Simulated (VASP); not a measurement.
TlAu2Cl3, 6 atoms in the cell. It takes space group P3m1 (No. 156, trigonal). Conventional cell: a = 4.275 Å, b = 4.275 Å, c = 10.827 Å, α = 90.00°, β = 90.00°, γ = 120.00°. Tl (site symmetry 3m) has 4 Cl at 2.92 to 3.38 Å within 3.8 Å. Au (site symmetry 3m) has 4 Cl at 2.47 to 3.02 Å within 3.3 Å. Within 3.3 Å of Au (site symmetry 3m) lie 4 Cl at 2.47 to 3.01 Å. Cl (site symmetry 3m) has 4 Au at 2.47 to 3.02 Å within 3.3 Å. Cl (site symmetry 3m) has 3 Tl at 2.92 Å and 1 Au at 3.01 Å and 3 Cl at 3.81 Å within 3.9 Å. Within 3.4 Å of Cl (site symmetry 3m) lie 3 Au at 2.47 Å and 1 Tl at 3.38 Å. 

| Property | Result |
| --- | --- |
| Program | VASP 6.6.1 |
| Task | single point |
| Functional | r2SCAN |
| Dispersion | rVV10 |
| Potentials or basis | VASP PAW PBE potentials, release 64 (Tl_d, Au, Cl) |
| Cutoff | 550 eV |
| k mesh | 6 × 6 × 2 |
| Occupations | fermi-dirac, width 0.03 eV |
| Spin | no spin polarisation |
| Dipole correction | no |
| Further INCAR settings | ALGO = Normal; EDIFF = 1e-06; NBANDS = 37 |

Potentials or basis: VASP PAW PBE potentials, release 64 (Tl_d, Au, Cl).

The run is started by

```sh
$ cat potpaw_PBE.64/Tl_d/POTCAR potpaw_PBE.64/Au/POTCAR potpaw_PBE.64/Cl/POTCAR > POTCAR
$ cp INCAR.step1 INCAR
$ mpirun -np 1 vasp_std > vasp.out
$ cp INCAR.step2 INCAR
$ mpirun -np 1 vasp_std > vasp.out
```

Hardware: 1 thread of Intel Xeon 8481C, with other jobs on the host.

**Question.** Estimate the wall time of this run.

**Answer.** Run time: 11 min on 1 thread of Intel Xeon 8481C (shared host), peak memory 0.8 GiB. Counts: k points 14.
